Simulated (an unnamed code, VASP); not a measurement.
## Two plane-wave programs on Sr3Be2O8

POSCAR

```
Sr3Be2O8
1.0
    2.7668798800      4.7560222700     -0.0791369300
   -2.7146616700      4.7258750600     -0.0405234700
   -0.0641986800     -3.2443544200      6.6876696100
Sr Be O
3 2 8
Direct
    0.0162810000      0.9864780000      0.0179530000
    0.2090680000      0.2334930000      0.6043820000
    0.8001610000      0.8068860000      0.3858500000
    0.3764470000      0.3934280000      0.2044730000
    0.5968160000      0.5890760000      0.7855350000
    0.3108490000      0.3358190000      0.9778310000
    0.6915480000      0.6631210000      0.0123980000
    0.7580860000      0.1996610000      0.6683460000
    0.7367020000      0.7330950000      0.7007610000
    0.2430370000      0.7401400000      0.6938640000
    0.2676380000      0.7623480000      0.3268480000
    0.7872000000      0.2482490000      0.3170810000
    0.2445210000      0.3204000000      0.3391750000
```

The input INCAR.step1:

```
SYSTEM = Sr3Be2O8
PREC = Accurate ; ENCUT = 520
ISMEAR = -5 ; SIGMA = 0.1
LREAL = .FALSE. ; LASPH = .TRUE.
NELM = 100 ; NBANDS = 53
GGA = PE ; ALGO = Normal
EDIFF = 1E-4 ; LWAVE = .TRUE.
LCHARG = .FALSE.
```

File INCAR.step2:

```
SYSTEM = Sr3Be2O8
PREC = Accurate ; ENCUT = 520
EDIFF = 1E-6 ; ISMEAR = -5
SIGMA = 0.1 ; LREAL = .FALSE.
LASPH = .TRUE. ; NELM = 100
ALGO = Normal ; ISIF = 2
LWAVE = .FALSE. ; LCHARG = .FALSE.
METAGGA = R2SCAN ; LMIXTAU = .TRUE.
NBANDS = 53 ; ISTART = 1
```

Contents of KPOINTS:

```
regular mesh
0
G
  4 4 3
  0 0 0
```

Input for the unnamed code:

```yaml
crystal:
  lattice:
    - [2.76687988, 4.75602227, -0.07913693]
    - [-2.71466167, 4.72587506, -0.04052347]
    - [-0.06419868, -3.24435442, 6.68766961]
  atoms:
    - { symbol: Sr, position: [0.016281, 0.986478, 0.017953] }
    - { symbol: Sr, position: [0.209068, 0.233493, 0.604382] }
    - { symbol: Sr, position: [0.800161, 0.806886, 0.38585] }
    - { symbol: Be, position: [0.376447, 0.393428, 0.204473] }
    - { symbol: Be, position: [0.596816, 0.589076, 0.785535] }
    - { symbol: O, position: [0.310849, 0.335819, 0.977831] }
    - { symbol: O, position: [0.691548, 0.663121, 0.012398] }
    - { symbol: O, position: [0.758086, 0.199661, 0.668346] }
    - { symbol: O, position: [0.736702, 0.733095, 0.700761] }
    - { symbol: O, position: [0.243037, 0.74014, 0.693864] }
    - { symbol: O, position: [0.267638, 0.762348, 0.326848] }
    - { symbol: O, position: [0.7872, 0.248249, 0.317081] }
    - { symbol: O, position: [0.244521, 0.3204, 0.339175] }
kpoints:
  mp_grid: { grid: [4, 4, 3], shift: [0.0, 0.0, 0.0] }
magnetization:
  spin_polarized: false
scf:
  occupations: { method: tetrahedron }
  lower_state_search: "off"
  max_iter: 200
hamiltonian:
  pseudopotentials: { kind: paw }
  xc: r2scan
basis:
  ecutwfc: 500
  fft_grid_basis: typed
output:
  forces: true
  stress: true
  eigenvalues: true
  populations: true
  elf: true
  write_potential: true
  volumetric_format: npy
  dos:
    e_range: [-12, 8]
    de: 0.05
    projected: { site_lists: { Be: [Be], O: [O], Sr: [Sr] } }
checkpoint:
  read: saved_state
```

Alike in both runs: task single point; functional r2SCAN; k mesh 4 × 4 × 3; occupations tetrahedron; no spin polarisation.

|  | VASP | unnamed code |
| --- | --- | --- |
| version | VASP 6.6.1 | unnamed code |
| potentials or method | VASP PAW PBE potentials, release 64 (Sr_sv, Be, O), cutoff 520 eV | PAW plane waves |
| valence electrons in the cell | 82 | 82 |

```csv
,VASP,unnamed code,unnamed code less VASP
pressure (GPa),-4.5,-4.9,-0.36
"traceless stress, the component that is largest in VASP (GPa)",6.24,6.15,-0.093
rms of the force components (eV/Å),0.852,0.850,-0.0014
```

VASP's potentials were made for PBE, not for r2SCAN. Atom by atom the forces differ by 0.032 eV/Å (rms over components). The unnamed code's warnings: band table not solved further, product built on unsolved table, tetrahedron derivatives may miss energy slope.
